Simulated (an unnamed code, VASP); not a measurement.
One calculation of ScCl, two programs

```
CELL_PARAMETERS angstrom
3.27287 0.00000 0.00000
0.00000 3.27287 0.00000
0.00000 0.00000 4.73499
ATOMIC_POSITIONS crystal
Sc 0.00905 0.01491 0.00804
Cl 0.49145 0.48947 0.49197
```

Change from the starting cell: atoms moved at random.

Alike in both runs: task single point; functional PBE; k mesh 8 × 8 × 6; occupations fermi-dirac, width 0.05 eV; no spin polarisation.

|  | VASP | unnamed code |
| --- | --- | --- |
| version | VASP 6.6.1 | unnamed code |
| potentials or method | VASP PAW PBE potentials, release 64 (Sc_sv, Cl), cutoff 500 eV | all-electron LAPW, scalar-relativistic |

VASP gave:

* gap on the k mesh at the Fermi level (eV): none
* pressure (GPa): -5.8
* traceless stress, the component that is largest in VASP (GPa): -2.83
* rms of the force components (eV/Å): 0.098

Problem. What did the unnamed code give for the same quantities?

Solution. gap on the k mesh at the Fermi level (eV): none; pressure (GPa): -5.8; traceless stress, the component that is largest in VASP (GPa): -2.86; rms of the force components (eV/Å): 0.098.

Atom by atom the forces differ by 0.000 eV/Å (rms over components). A gap of «none» marks a metal or a gap that the smearing closes. The unnamed code ran all-electron here, and VASP with PAW potentials.

How long it took:

- unnamed code: 35 s of wall time on 1 thread of an Arm Neoverse V2, started by `dft run input.yaml --threads 1 --pin off --max-ram 3072MiB --backend cpu --events-out ev --progress --plain --runs-dir out`.

Each time is that of a single run on a host shared with other jobs, which can slow it. A time includes anything else that the run computed. The unnamed code was a development build.
